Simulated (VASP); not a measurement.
A run of VASP 6.6.1:

POSCAR

```
In4Pt
1.0
    6.3875033300     -0.0057957700      0.0368076800
   -0.0057957700      6.4216632800      0.0638569400
    0.0330190900      0.0572843500      5.5819854400
In Pt
8 2
Direct
    0.1619860000      0.6214300000      0.2911550000
    0.3266920000      0.1227120000      0.2166220000
    0.8190030000      0.2795570000      0.2169440000
    0.7179890000      0.8118180000      0.2379040000
    0.1661970000      0.3460240000      0.7311650000
    0.3331290000      0.8293080000      0.7735980000
    0.8319420000      0.6960630000      0.7855380000
    0.6585070000      0.1833200000      0.7783130000
    0.0081310000      0.0130580000      0.9957900000
    0.4444490000      0.4762940000      0.9818130000
```

Contents of INCAR.step1:

```
SYSTEM = In4Pt
PREC = Accurate
ENCUT = 520
ISMEAR = -5
SIGMA = 0.0307
LREAL = .False.
LASPH = .True.
NELM = 100
LMAXMIX = 4
NBANDS = 73
GGA = PE
ALGO = Normal
EDIFF = 1E-4
LWAVE = .True.
LCHARG = .False.
```

File INCAR.step2:

```
SYSTEM = In4Pt
PREC = Accurate
ENCUT = 520
EDIFF = 1E-7
ISMEAR = -1
SIGMA = 0.0307
LREAL = .False.
LASPH = .True.
NELM = 100
ALGO = Normal
ISIF = 2
LWAVE = .False.
LCHARG = .False.
LMAXMIX = 4
METAGGA = R2SCAN
LMIXTAU = .True.
LORBIT = 11
NBANDS = 73
ISTART = 1
```

File KPOINTS:

```
Automatic mesh
0
Gamma
  3 3 3
  0 0 0
```

Potentials or basis: VASP PAW PBE potentials, release 64 (In_d, Pt).

Command:

```bash
$ cat potpaw_PBE.64/In_d/POTCAR potpaw_PBE.64/Pt/POTCAR > POTCAR
$ cp INCAR.step1 INCAR
$ mpirun -np 1 vasp_std > vasp.out
$ cp INCAR.step2 INCAR
$ mpirun -np 1 vasp_std > vasp.out
```

Hardware: 1 thread of AMD EPYC 9R45 (Zen 5), on a shared host.

Q: Estimate the wall time of this run.

A: It took 16 min on 1 thread of AMD EPYC 9R45 (Zen 5), on a shared host, peak memory 0.38 GiB. Counts: k points 14.
